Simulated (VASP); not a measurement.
# Ir4Ru (P6_3/mmc) in VASP: single point with PBEsol

Aim: the single point of Ir4Ru with PBEsol.

Everything below comes from runs of VASP 6.6.1. Logs are shortened: lines on timing, memory, paths and dates and some standing lists are left out, and cuts for length are marked.

## 1. The cell of the first run

The structure is hexagonal, space group P6_3/mmc (No. 194). The conventional cell has a = 2.744 Å, b = 2.744 Å, c = 22.065 Å, α = 90.00°, β = 90.00°, γ = 120.00°. Within 3.5 Å of Ru (site symmetry -6m2) lie 6 Ir at 2.67 Å and 6 Ru at 2.74 Å. Within 3.5 Å of Ir (site symmetry 3m) lie 3 Ru at 2.67 Å and 9 Ir at 2.74 to 2.75 Å. Ir (site symmetry 3m) has 12 Ir at 2.73 to 2.75 Å within 3.6 Å.

## 2. Single point, PBEsol

The input, INCAR:

```
  PREC = Accurate
  ENCUT = 500
  EDIFF = 1E-6
  ISMEAR = 0
  SIGMA = 0.1
  LREAL = F
  LASPH = T
  NELM = 300
  ALGO = All
  ISIF = 2
  LWAVE = F
  LCHARG = F
  GGA = PS
  NBANDS = 61
  GGA_COMPAT = F
  ISEARCH = 1
  KPAR = 4
```

The input, KPOINTS:

```
Automatic mesh
0
Gamma
  18 18 2
```

The input, POSCAR:

```
Ir4Ru
1.0
    2.7444621010     -0.0000000289      0.0000000000
   -1.3722310255      2.3767739136      0.0000000000
    0.0000000000      0.0000000000     22.0651438000
Ru Ir
2 8
Direct
    0.3333333333      0.6666666667      0.2500000000
    0.6666666667      0.3333333333      0.7500000000
    0.3333333333      0.6666666667      0.6523470000
    0.3333333333      0.6666666667      0.8476530000
    0.3333333333      0.6666666667      0.0505000000
    0.3333333333      0.6666666667      0.4495000000
    0.6666666667      0.3333333333      0.9495000000
    0.6666666667      0.3333333333      0.1523470000
    0.6666666667      0.3333333333      0.3476530000
    0.6666666667      0.3333333333      0.5505000000
```

Potentials or basis: VASP PAW PBE potentials, release 64 (Ru_pv, Ir).

Started as:

```bash
> cat potpaw_PBE.64/Ru_pv/POTCAR potpaw_PBE.64/Ir/POTCAR > POTCAR
> mpirun -np 4 vasp_std > vasp.out
```

OUTCAR:

```text
PREC = Accurate
   ENCUT = 500
   EDIFF = 1E-6
   ISMEAR = 0
   LREAL = F
   LASPH = T
   NELM = 300
   ISIF = 2
   GGA = PS

 ion  position               nearest neighbor table
   1  0.333  0.667  0.250-   8 2.67   9 2.67   8 2.67   9 2.67   8 2.67   9 2.67
   2  0.667  0.333  0.750-   3 2.67   4 2.67   3 2.67   4 2.67   3 2.67   4 2.67
   3  0.333  0.667  0.652-   2 2.67   2 2.67   2 2.67  10 2.75  10 2.75  10 2.75
   4  0.333  0.667  0.848-   2 2.67   2 2.67   2 2.67   7 2.75   7 2.75   7 2.75
   5  0.333  0.667  0.050-   7 2.73   7 2.73   7 2.73   8 2.75   8 2.75   8 2.75
   6  0.333  0.667  0.450-  10 2.73  10 2.73  10 2.73   9 2.75   9 2.75   9 2.75
   7  0.667  0.333  0.950-   5 2.73   5 2.73   5 2.73   4 2.75   4 2.75   4 2.75
   8  0.667  0.333  0.152-   1 2.67   1 2.67   1 2.67   5 2.75   5 2.75   5 2.75
   9  0.667  0.333  0.348-   1 2.67   1 2.67   1 2.67   6 2.75   6 2.75   6 2.75
  10  0.667  0.333  0.550-   6 2.73   6 2.73   6 2.73   3 2.75   3 2.75   3 2.75

  LATTYP: Found a hexagonal cell.
 ALAT       =     2.7444621010
 C/A-ratio  =     8.0398792142

  Lattice vectors:

 A1 = (   2.7444621010,  -0.0000000289,   0.0000000000)
 A2 = (  -1.3722310255,   2.3767739136,   0.0000000000)
 A3 = (   0.0000000000,   0.0000000000,  22.0651438000)

Analysis of symmetry for initial positions (statically):
=====================================================================
 Subroutine PRICEL returns:
 Original cell was already a primitive cell.

 Routine SETGRP: Setting up the symmetry group for a
 hexagonal supercell.

 Subroutine GETGRP returns: Found 24 space group operations
 (whereof 12 operations were pure point group operations)
 out of a pool of 24 trial point group operations.

The static configuration has the point symmetry D_3d.
 The point group associated with its full space group is D_6h.

Analysis of symmetry for dynamics (positions and initial velocities):
=====================================================================
 Subroutine PRICEL returns:
 Original cell was already a primitive cell.

 Routine SETGRP: Setting up the symmetry group for a
 hexagonal supercell.

 Subroutine GETGRP returns: Found 24 space group operations
 (whereof 12 operations were pure point group operations)
 out of a pool of 24 trial point group operations.

The dynamic configuration has the point symmetry D_3d.
 The point group associated with its full space group is D_6h.

 Subroutine INISYM returns: Found 24 space group operations
 (whereof 12 operations are pure point group operations),
 and found     1 'primitive' translations

----------------------------------------------------------------------------------------

                                     Primitive cell

  volume of cell :     143.9302

  direct lattice vectors                    reciprocal lattice vectors
     2.744462101 -0.000000029  0.000000000     0.364370128  0.210369186  0.000000000
    -1.372231026  2.376773914  0.000000000     0.000000004  0.420738380  0.000000000
     0.000000000  0.000000000 22.065143800     0.000000000  0.000000000  0.045320348

  length of vectors
     2.744462101  2.744462101 22.065143800     0.420738380  0.420738380  0.045320348

  position of ions in fractional coordinates (direct lattice)
     0.333333333  0.666666667  0.250000000
     0.666666667  0.333333333  0.750000000
     0.333333333  0.666666667  0.652347000
     0.333333333  0.666666667  0.847653000
     0.333333333  0.666666667  0.050500000
     0.333333333  0.666666667  0.449500000
     0.666666667  0.333333333  0.949500000
     0.666666667  0.333333333  0.152347000
     0.666666667  0.333333333  0.347653000
     0.666666667  0.333333333  0.550500000

  ion indices of the primitive-cell ions
   primitive index   ion index
                 1           1
                 2           2
                 3           3
                 4           4
                 5           5
                 6           6
                 7           7
                 8           8
                 9           9
                10          10

----------------------------------------------------------------------------------------

 KPOINTS: Automatic mesh

Automatic generation of k-mesh.
 Grid dimensions read from file:
 generate k-points for:   18   18    2

 Generating k-lattice:

  Cartesian coordinates                     Fractional coordinates (reciprocal lattice)
     0.020242785  0.011687177  0.000000000     0.055555556  0.000000000  0.000000000
     0.000000000  0.023374354  0.000000000     0.000000000  0.055555556  0.000000000
     0.000000000  0.000000000  0.022660174     0.000000000  0.000000000  0.500000000

  Length of vectors
     0.023374354  0.023374354  0.022660174

  Shift w.r.t. Gamma in fractional coordinates (k-lattice)
     0.000000000  0.000000000  0.000000000

 Subroutine IBZKPT returns following result:
 ===========================================

 Found     74 irreducible k-points:

 Following reciprocal coordinates:
            Coordinates               Weight
  0.000000  0.000000  0.000000      1.000000
  0.055556  0.000000  0.000000      6.000000
  0.111111  0.000000  0.000000      6.000000
  0.166667  0.000000  0.000000      6.000000
  0.222222 -0.000000  0.000000      6.000000
  0.277778  0.000000  0.000000      6.000000
[... 16 lines left out ...]
  0.333333  0.111111  0.000000     12.000000
  0.388889  0.111111  0.000000     12.000000
 [... further k-points ...]
   k-points           NKPTS =     74   k-points in BZ     NKDIM =     74   number of bands    NBANDS=     61
   number of dos      NEDOS =    301   number of ions     NIONS =     10
   total plane-waves  NPLWV =  64800
   dimension x,y,z NGX =    20 NGY =   20 NGZ =  162
   dimension x,y,z NGXF=    40 NGYF=   40 NGZF=  324
   ions per type =               2   8
   NGX,Y,Z   is equivalent  to a cutoff of  12.12, 12.12, 12.21 a.u.
   NGXF,Y,Z  is equivalent  to a cutoff of  24.23, 24.23, 24.41 a.u.
 SYSTEM =  unknown system
   PREC   = accura    normal or accurate (medium, high low for compatibility)
   ISTART =      0    job   : 0-new  1-cont  2-samecut
   ICHARG =      2    charge: 1-file 2-atom 10-const
   ISPIN  =      1    spin polarized calculation?
   LNONCOLLINEAR =      F non collinear calculations
   LSORBIT =      F    spin-orbit coupling
   LASPH  =      T    aspherical Exc in radial PAW
   ENCUT  =  500.0 eV  36.75 Ry    6.06 a.u.   5.00  5.00 40.23*2*pi/ulx,y,z
   NELM   =    300;   NELMIN=  2; NELMDL= -5     # of ELM steps
   EDIFF  = 0.1E-05   stopping-criterion for ELM
   LREAL  =      F    real-space projection
   EDIFFG = 0.1E-04   stopping-criterion for IOM
   NSW    =      0    number of steps for IOM
   IBRION =     -1    ionic relax: 0-MD 1-quasi-New 2-CG
   NFREE  =      0    steps in history (QN), initial steepest desc. (CG)
   ISIF   =      2    stress and relaxation
   ISYM   =      2    0-nonsym 1-usesym 2-fastsym
   POTIM  = 0.5000    time-step for ionic-motion
   TEBEG  =    0.0;   TEEND  =   0.0 temperature during run
   PSTRESS=    0.0 pullay stress
   NELECT =     100.0000    total number of electrons
   NUPDOWN=      -1.0000    fix difference up-down
   EMIN   =  10.00;   EMAX   =-10.00  energy-range for DOS
   EFERMI =   0.00;   METHOD = LEGACY
   ISMEAR =     0;   SIGMA  =   0.10  broadening in eV -4-tet -1-fermi 0-gaus
   EFERMI_NEDOS =   21; number of points for ismear=-14 and -15
   IALGO  =     58    algorithm
   IMIX   =      4    mixing-type and parameters
     AMIX     =   0.40;   BMIX     =  1.00
     AMIX_MAG =   1.60;   BMIX_MAG =  1.00
  volume/ion in A,a.u.               =      14.39        97.13
  Fermi-wavevector in a.u.,A,eV,Ry     =   1.449965  2.740037 28.604871  2.102399
  Thomas-Fermi vector in A             =   2.567631
   LORBIT       =      0    0 simple, 1 ext, 2 COOP (PROOUT), +10 PAW based schemes
   GGA     = PS    functional components
   LHFCALC =     F    Hartree Fock is set to
   AEXX    =    0.0000 exact exchange contribution
   IVDW    =     0    specifies the selected vdW correction
   LEPSILON=     F    determine dielectric tensor
   LRPA    =     F    only Hartree local field effects (RPA)
 non-spin polarized calculation
 Gauss-broadening in eV      SIGMA  =   0.10
  energy-cutoff  :      500.00
  volume of cell :      143.93
 maximum number of plane-waves:      3732
 NGX is ok and might be reduce to    20

 number of electron     100.0000015 magnetization

 Free energy of the ion-electron system (eV)
  ---------------------------------------------------
  ext. energy  EPLUGINS =         0.00000000
  ---------------------------------------------------
  free energy    TOTEN  =       -98.53357253 eV

  energy without entropy =      -98.47527332  energy(sigma->0) =      -98.50442292

 E-fermi :  10.4187     XC(G=0): -13.9861

 val. band max:       10.4136161845   @ k =   0.2778   0.2778   0.5000
 cond. band min:      10.4224606747   @ k =   0.3889   0.1111   0.0000
 fundamental gap:      0.0088444903
 Fermi energy:        10.4186957765

 k-point     1 :       0.0000    0.0000    0.0000
  band No.  band energies     occupation
      1     -32.9576      2.00000
      2     -32.9576      2.00000
      3     -32.4637      2.00000
      4     -32.4637      2.00000
      5     -32.4637      2.00000
      6     -32.4637      2.00000
[... 53 lines left out ...]
     60      10.4751      0.41338
     61      10.7038      0.00005

 k-point     2 :       0.0556    0.0000    0.0000
  band No.  band energies     occupation
      1     -32.9549      2.00000
      2     -32.9549      2.00000
      3     -32.4837      2.00000
      4     -32.4837      2.00000
      5     -32.4684      2.00000
      6     -32.4684      2.00000
[... 1397 lines left out ...]
     60      12.1621      0.00000
     61      12.3447      0.00000

 k-point    24 :       0.3889    0.1111    0.0000
  band No.  band energies     occupation
      1     -33.0657      2.00000
      2     -33.0657      2.00000
      3     -32.8658      2.00000
      4     -32.8658      2.00000
      5     -32.6605      2.00000
      6     -32.6605      2.00000
[... 53 lines left out ...]
     60      13.0069      0.00000
     61      13.1673      0.00000

 [... further k-points ...]

------------------------ aborting loop because EDIFF is reached ----------------------------------------

  FORCE on cell =-STRESS in cart. coord.  units (eV):
  Direction    XX          YY          ZZ          XY          YZ          ZX
  --------------------------------------------------------------------------------------
  -------------------------------------------------------------------------------------
  Total       -9.3693481     -9.3693481     -9.5467267      0.0000000      0.0000000      0.0000000
  in kB     -104.2961044   -104.2961044   -106.2706173      0.0000000      0.0000000      0.0000000
  external PRESSURE =    -104.9542754 kB  Pullay stress =       0.0000000 kB

 VOLUME and BASIS-vectors are now :
 -----------------------------------------------------------------------------
  energy-cutoff  :      500.00
  volume of cell :      143.93
      direct lattice vectors                 reciprocal lattice vectors
     2.744462101 -0.000000029  0.000000000     0.364370128  0.210369186  0.000000000
    -1.372231026  2.376773914  0.000000000     0.000000004  0.420738380  0.000000000
     0.000000000  0.000000000 22.065143800     0.000000000  0.000000000  0.045320348

 POSITION                                       TOTAL-FORCE (eV/Angst)
 -----------------------------------------------------------------------------------
      0.00000      1.58452      5.51629        -0.000000      0.000000      0.000000
      1.37223      0.79226     16.54886         0.000000     -0.000000      0.000000
      0.00000      1.58452     14.39413        -0.000000     -0.000000      0.036326
      0.00000      1.58452     18.70359        -0.000000      0.000000     -0.036326
      0.00000      1.58452      1.11429        -0.000000      0.000000     -0.010212
      0.00000      1.58452      9.91828        -0.000000     -0.000000      0.010212
      1.37223      0.79226     20.95085         0.000000      0.000000      0.010212
      1.37223      0.79226      3.36156         0.000000      0.000000      0.036326
      1.37223      0.79226      7.67101         0.000000      0.000000     -0.036326
      1.37223      0.79226     12.14686         0.000000      0.000000     -0.010212
 -----------------------------------------------------------------------------------
    total drift:                                0.000000     -0.000000      0.000000

  FREE ENERGIE OF THE ION-ELECTRON SYSTEM (eV)
  ---------------------------------------------------
  free  energy   TOTEN  =       -98.5335725263 eV

  energy  without entropy=      -98.4752716081  energy(sigma->0) =      -98.50442207
```

It took 30 min on 4 MPI ranks of AMD EPYC 7R43 (Zen 3), shared host; peak memory 1.1 GiB.

What came out:

```yaml
Free_energy: -98.5336 eV
Pressure: -10.5 GPa
Largest_force: 0.036 eV/Å
Band_gap_on_the_k_mesh: zero (bands 50 and 51 overlap by 2.64 eV)
```

Forces in eV/Å, atoms in the order of the input:
```
Ru   0.000  0.000  0.000
Ru   0.000  0.000  0.000
Ir   0.000  0.000  0.036
Ir   0.000  0.000 -0.036
Ir   0.000  0.000 -0.010
Ir   0.000  0.000  0.010
Ir   0.000  0.000  0.010
Ir   0.000  0.000  0.036
Ir   0.000  0.000 -0.036
Ir   0.000  0.000 -0.010
```

Caveat: the cell stands under tension; the PAW data sets were made with another functional, which shifts forces and pressure a little; spin-orbit coupling is left out, which moves the levels of the heavy elements.
